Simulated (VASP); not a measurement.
# ZnS (Cm) in VASP: single point with PBE

Aim: the single point of ZnS with PBE.

All numbers are computed with VASP 6.6.1; they aren't measurements. Logs are shortened: lines on timing, memory, paths and dates and some standing lists are left out, and cuts for length are marked.

**1. The cell of the first run**

It takes space group Cm (No. 8, monoclinic). The conventional cell has a = 6.601 Å, b = 3.811 Å, c = 12.897 Å, α = 90.00°, β = 104.83°, γ = 90.00°. Zn (site symmetry m) has 4 S at 2.31 to 2.40 Å within 3.1 Å. Within 3.1 Å of Zn (site symmetry m) lie 4 S at 2.31 to 2.40 Å. Within 3.1 Å of Zn (site symmetry m) lie 5 S at 2.31 to 3.06 Å. Zn (site symmetry m) has 4 S at 2.31 to 2.40 Å within 3.1 Å. Within 3.1 Å of S (site symmetry m) lie 4 Zn at 2.31 to 2.40 Å. Within 3.1 Å of S (site symmetry m) lie 4 Zn at 2.31 to 2.40 Å. S (site symmetry m) has 5 Zn at 2.31 to 3.06 Å within 3.1 Å. S (site symmetry m) has 4 Zn at 2.31 to 2.40 Å within 3.1 Å.

**2. Single point, PBE (the part above a cut slid along it)**

Input file INCAR:

```
  PREC = Accurate
  ENCUT = 520
  EDIFF = 1E-6
  ISMEAR = 0
  SIGMA = 0.05
  LREAL = False
  LASPH = True
  NELM = 60
  ALGO = Normal
  ISIF = 2
  LWAVE = False
  LCHARG = False
  GGA = PE
  NBANDS = 46
  ISYM = 0
```

Input file KPOINTS:

```
regular mesh
0
Gamma
  8 8 3
```

Input file POSCAR:

```
ZnS
1.0
   -3.8109987816      0.0000000000      0.0000000000
   -1.9054993908     -3.3004217586      0.0000000000
   -1.9054993908      0.0000000000     12.4680000000
Zn S
4 4
Direct
    0.0064583333      0.3333333333      0.6537500000
    0.2564583333      0.3333333333      0.1537500000
    0.2147916667      0.6666666667      0.9037500000
    0.4647916667      0.6666666667      0.4037500000
   -0.0897916667      0.3333333333      0.8462500000
    0.1602083333      0.3333333333      0.3462500000
    0.6185416667      0.6666666667      0.0962500000
    0.3685416667      0.6666666667      0.5962500000
```

Potentials or basis: VASP PAW PBE potentials, release 64 (Zn, S).

The run is started by

```console
$ cat potpaw_PBE.64/Zn/POTCAR potpaw_PBE.64/S/POTCAR > POTCAR
$ mpirun -np 1 vasp_std > vasp.out
```

OUTCAR:

```text
PREC = Accurate
   ENCUT = 520
   EDIFF = 1E-6
   ISMEAR = 0
   LREAL = False
   LASPH = True
   NELM = 60
   ISIF = 2
   GGA = PE
   ISYM = 0

 ion  position               nearest neighbor table
   1  0.006  0.333  0.654-   8 2.31   8 2.31   8 2.31   5 2.40
   2  0.256  0.333  0.154-   7 2.31   7 2.31   7 2.31   6 2.40
   3  0.215  0.667  0.904-   5 2.31   5 2.31   5 2.31
   4  0.465  0.667  0.404-   6 2.31   6 2.31   6 2.31   8 2.40
   5  0.910  0.333  0.846-   3 2.31   3 2.31   3 2.31   1 2.40
   6  0.160  0.333  0.346-   4 2.31   4 2.31   4 2.31   2 2.40
   7  0.619  0.667  0.096-   2 2.31   2 2.31   2 2.31
   8  0.369  0.667  0.596-   1 2.31   1 2.31   1 2.31   4 2.40

IMPORTANT INFORMATION: All symmetrisations will be switched off!
NOSYMM: (Re-)initialisation of all symmetry stuff for point group C_1.

----------------------------------------------------------------------------------------

                                     Primitive cell

  volume of cell :     156.8213

  direct lattice vectors                    reciprocal lattice vectors
    -3.810998782  0.000000000  0.000000000    -0.262398405  0.151495789 -0.040102663
    -1.905499391 -3.300421759  0.000000000     0.000000000 -0.302991579  0.000000000
    -1.905499391  0.000000000 12.468000000     0.000000000  0.000000000  0.080205326

  length of vectors
     3.810998782  3.810998782 12.612769400     0.305633965  0.302991579  0.080205326

  position of ions in fractional coordinates (direct lattice)
     0.006458333  0.333333333  0.653750000
     0.256458333  0.333333333  0.153750000
     0.214791667  0.666666667  0.903750000
     0.464791667  0.666666667  0.403750000
     0.910208333  0.333333333  0.846250000
     0.160208333  0.333333333  0.346250000
     0.618541667  0.666666667  0.096250000
     0.368541667  0.666666667  0.596250000

  ion indices of the primitive-cell ions
   primitive index   ion index
                 1           1
                 2           2
                 3           3
                 4           4
                 5           5
                 6           6
                 7           7
                 8           8

----------------------------------------------------------------------------------------

 KPOINTS: regular mesh

Automatic generation of k-mesh.
 Grid dimensions read from file:
 generate k-points for:    8    8    3

 Generating k-lattice:

  Cartesian coordinates                     Fractional coordinates (reciprocal lattice)
    -0.032799801  0.018936974 -0.005012833     0.125000000 -0.000000000  0.000000000
     0.000000000 -0.037873947  0.000000000     0.000000000  0.125000000  0.000000000
     0.000000000  0.000000000  0.026735109     0.000000000  0.000000000  0.333333333

  Length of vectors
     0.038204246  0.037873947  0.026735109

  Shift w.r.t. Gamma in fractional coordinates (k-lattice)
     0.000000000  0.000000000  0.000000000

 -----------------------------------------------------------------------------
|                                                                             |
|           W    W    AA    RRRRR   N    N  II  N    N   GGGG   !!!           |
|           W    W   A  A   R    R  NN   N  II  NN   N  G    G  !!!           |
|           W    W  A    A  R    R  N N  N  II  N N  N  G       !!!           |
|           W WW W  AAAAAA  RRRRR   N  N N  II  N  N N  G  GGG   !            |
|           WW  WW  A    A  R   R   N   NN  II  N   NN  G    G                |
|           W    W  A    A  R    R  N    N  II  N    N   GGGG   !!!           |
|                                                                             |
|     Your reciprocal lattice and k-lattice belong to different lattice       |
|     classes:                                                                |
|                                                                             |
|        The reciprocal lattice is body-centered orthorhombic,                |
|        whereas your k-lattice is base-centered monoclinic.                  |
|                                                                             |
|     Results are often still useful ...                                      |
|                                                                             |
 -----------------------------------------------------------------------------

 WARNING: IBZKPT: internal override: KBLOWUP is changed to .FALSE.
      ... skipping the blow-up phase ...

 Subroutine IBZKPT returns following result:
 ===========================================

 Found     98 irreducible k-points:

 Following reciprocal coordinates:
            Coordinates               Weight
  0.000000  0.000000  0.000000      1.000000
  0.125000 -0.000000  0.000000      2.000000
  0.250000 -0.000000  0.000000      2.000000
  0.375000 -0.000000 -0.000000      2.000000
  0.500000 -0.000000  0.000000      1.000000
  0.000000  0.125000  0.000000      2.000000
[... 16 lines left out ...]
  0.125000  0.375000  0.000000      2.000000
  0.250000  0.375000  0.000000      2.000000
 [... further k-points ...]
   k-points           NKPTS =     98   k-points in BZ     NKDIM =     98   number of bands    NBANDS=     46
   number of dos      NEDOS =    301   number of ions     NIONS =      8
   total plane-waves  NPLWV =  75264
   dimension x,y,z NGX =    28 NGY =   28 NGZ =   96
   dimension x,y,z NGXF=    56 NGYF=   56 NGZF=  192
   ions per type =               4   4
   NGX,Y,Z   is equivalent  to a cutoff of  12.21, 12.21, 12.65 a.u.
   NGXF,Y,Z  is equivalent  to a cutoff of  24.43, 24.43, 25.31 a.u.
 SYSTEM =  unknown system
   PREC   = accura    normal or accurate (medium, high low for compatibility)
   ISTART =      0    job   : 0-new  1-cont  2-samecut
   ICHARG =      2    charge: 1-file 2-atom 10-const
   ISPIN  =      1    spin polarized calculation?
   LNONCOLLINEAR =      F non collinear calculations
   LSORBIT =      F    spin-orbit coupling
   LASPH  =      T    aspherical Exc in radial PAW
   ENCUT  =  520.0 eV  38.22 Ry    6.18 a.u.   7.09  7.09 23.45*2*pi/ulx,y,z
   NELM   =     60;   NELMIN=  2; NELMDL= -5     # of ELM steps
   EDIFF  = 0.1E-05   stopping-criterion for ELM
   LREAL  =      F    real-space projection
   EDIFFG = 0.1E-04   stopping-criterion for IOM
   NSW    =      0    number of steps for IOM
   IBRION =     -1    ionic relax: 0-MD 1-quasi-New 2-CG
   NFREE  =      0    steps in history (QN), initial steepest desc. (CG)
   ISIF   =      2    stress and relaxation
   ISYM   =      0    0-nonsym 1-usesym 2-fastsym
   POTIM  = 0.5000    time-step for ionic-motion
   TEBEG  =    0.0;   TEEND  =   0.0 temperature during run
   PSTRESS=    0.0 pullay stress
   NELECT =      72.0000    total number of electrons
   NUPDOWN=      -1.0000    fix difference up-down
   EMIN   =  10.00;   EMAX   =-10.00  energy-range for DOS
   EFERMI =   0.00;   METHOD = LEGACY
   ISMEAR =     0;   SIGMA  =   0.05  broadening in eV -4-tet -1-fermi 0-gaus
   EFERMI_NEDOS =   21; number of points for ismear=-14 and -15
   IALGO  =     38    algorithm
   IMIX   =      4    mixing-type and parameters
     AMIX     =   0.40;   BMIX     =  1.00
     AMIX_MAG =   1.60;   BMIX_MAG =  1.00
  volume/ion in A,a.u.               =      19.60       132.29
  Fermi-wavevector in a.u.,A,eV,Ry     =   1.262944  2.386617 21.701656  1.595027
  Thomas-Fermi vector in A             =   2.396326
   LORBIT       =      0    0 simple, 1 ext, 2 COOP (PROOUT), +10 PAW based schemes
   GGA     = PE    functional components
   LHFCALC =     F    Hartree Fock is set to
   AEXX    =    0.0000 exact exchange contribution
   IVDW    =     0    specifies the selected vdW correction
   LEPSILON=     F    determine dielectric tensor
   LRPA    =     F    only Hartree local field effects (RPA)
 non-spin polarized calculation
 Gauss-broadening in eV      SIGMA  =   0.05
  energy-cutoff  :      520.00
  volume of cell :      156.82
 maximum number of plane-waves:      4249
   NGX = 15   NGY = 15   NGZ = 47

 number of electron      72.0000019 magnetization

 Free energy of the ion-electron system (eV)
  ---------------------------------------------------
  ext. energy  EPLUGINS =         0.00000000
  ---------------------------------------------------
  free energy    TOTEN  =       -26.60538534 eV

  energy without entropy =      -26.60538534  energy(sigma->0) =      -26.60538534

 E-fermi :   2.6170     XC(G=0):  -9.6874

 val. band max:        2.4063908385   @ k =   0.0000   0.0000   0.0000
 cond. band min:       3.9522398696   @ k =   0.0000   0.0000   0.0000
 fundamental gap:      1.5458490312
 Fermi energy:         2.6169920032

 k-point     1 :       0.0000    0.0000    0.0000
  band No.  band energies     occupation
      1     -11.1568      2.00000
      2     -10.6736      2.00000
      3     -10.3940      2.00000
      4      -9.8713      2.00000
      5      -4.6388      2.00000
      6      -4.6273      2.00000
[... 38 lines left out ...]
     45       8.7035      0.00000
     46       8.8530      0.00000

 k-point     2 :       0.1250   -0.0000    0.0000
  band No.  band energies     occupation
      1     -11.0558      2.00000
      2     -10.5890      2.00000
      3     -10.2989      2.00000
      4      -9.7995      2.00000
      5      -4.6331      2.00000
      6      -4.6069      2.00000
[... 38 lines left out ...]
     45       8.7977      0.00000
     46       8.9840      0.00000

 k-point     3 :       0.2500   -0.0000    0.0000
  band No.  band energies     occupation
      1     -10.7919      2.00000
      2     -10.3670      2.00000
      3     -10.0607      2.00000
      4      -9.6168      2.00000
      5      -4.6181      2.00000
      6      -4.5414      2.00000
[... 38 lines left out ...]
     45       9.3824      0.00000
     46       9.5595      0.00000

 k-point     4 :       0.3750   -0.0000   -0.0000
  band No.  band energies     occupation
      1     -10.4908      2.00000
      2     -10.1138      2.00000
      3      -9.8135      2.00000
      4      -9.4168      2.00000
      5      -4.5772      2.00000
      6      -4.4815      2.00000
[... 920 lines left out ...]
     45       9.6566      0.00000
     46       9.9833      0.00000

 k-point    23 :       0.1250    0.3750    0.0000
  band No.  band energies     occupation
      1     -10.5890      2.00000
      2     -10.1830      2.00000
      3      -9.9014      2.00000
      4      -9.4856      2.00000
      5      -4.5613      2.00000
      6      -4.5036      2.00000
[... 38 lines left out ...]
     45       8.9233      0.00000
     46       9.3774      0.00000

 k-point    24 :       0.2500    0.3750    0.0000
  band No.  band energies     occupation
      1     -10.5880      2.00000
      2     -10.1845      2.00000
      3      -9.8987      2.00000
      4      -9.4795      2.00000
      5      -4.5606      2.00000
      6      -4.5101      2.00000
[... 38 lines left out ...]
     45       9.0221      0.00000
     46       9.3666      0.00000

 [... further k-points ...]

------------------------ aborting loop because EDIFF is reached ----------------------------------------

  FORCE on cell =-STRESS in cart. coord.  units (eV):
  Direction    XX          YY          ZZ          XY          YZ          ZX
  --------------------------------------------------------------------------------------
  -------------------------------------------------------------------------------------
  Total        1.2444714      2.8607289      2.0754009      0.0000701     -0.9250735      0.0001635
  in kB       12.7142419     29.2268656     21.2034991      0.0007159     -9.4510869      0.0016709
  external PRESSURE =      21.0482022 kB  Pullay stress =       0.0000000 kB

 VOLUME and BASIS-vectors are now :
 -----------------------------------------------------------------------------
  energy-cutoff  :      520.00
  volume of cell :      156.82
      direct lattice vectors                 reciprocal lattice vectors
    -3.810998782  0.000000000  0.000000000    -0.262398405  0.151495789 -0.040102663
    -1.905499391 -3.300421759  0.000000000     0.000000000 -0.302991579  0.000000000
    -1.905499391  0.000000000 12.468000000     0.000000000  0.000000000  0.080205326

 POSITION                                       TOTAL-FORCE (eV/Angst)
 -----------------------------------------------------------------------------------
     -1.90550     -1.10014      8.15096         0.000273      0.038105      0.150491
     -1.90550     -1.10014      1.91696         0.000266      0.180882      0.391870
     -3.81100     -2.20028     11.26796         0.000278     -0.092421      0.216490
     -3.81100     -2.20028      5.03396         0.000259      0.006036      0.135062
     -5.71650     -1.10014     10.55104        -0.000265      0.259025     -0.215157
     -1.90550     -1.10014      4.31704        -0.000259     -0.027307     -0.115863
     -3.81100     -2.20028      1.20004        -0.000276     -0.383430     -0.395974
     -3.81100     -2.20028      7.43404        -0.000276      0.019110     -0.166919
 -----------------------------------------------------------------------------------
    total drift:                                0.002333      0.000041     -0.001280

  FREE ENERGIE OF THE ION-ELECTRON SYSTEM (eV)
  ---------------------------------------------------
  free  energy   TOTEN  =       -26.6053853352 eV

  energy  without entropy=      -26.6053853352  energy(sigma->0) =      -26.60538534
```

Run time: 12 min. Hardware: 1 thread of Intel Xeon Platinum 8275CL at 3.00GHz (Skylake/Cascade Lake), shared host; peak memory 0.62 GiB.

Results:

```
Free energy            : -26.6054 eV
Pressure               : 2.1 GPa
Largest force          : 0.551 eV/Å
Band gap on the k mesh : 1.55 eV
```

Forces in eV/Å, atoms in the order of the input:
```
Zn   0.000  0.038  0.150
Zn   0.000  0.181  0.392
Zn   0.000 -0.092  0.216
Zn   0.000  0.006  0.135
S    0.000  0.259 -0.215
S    0.000 -0.027 -0.116
S    0.000 -0.383 -0.396
S    0.000  0.019 -0.167
```

Caveat: the cell differs from its parent crystal (the part above a cut slid along it). A k mesh can miss the band edges.
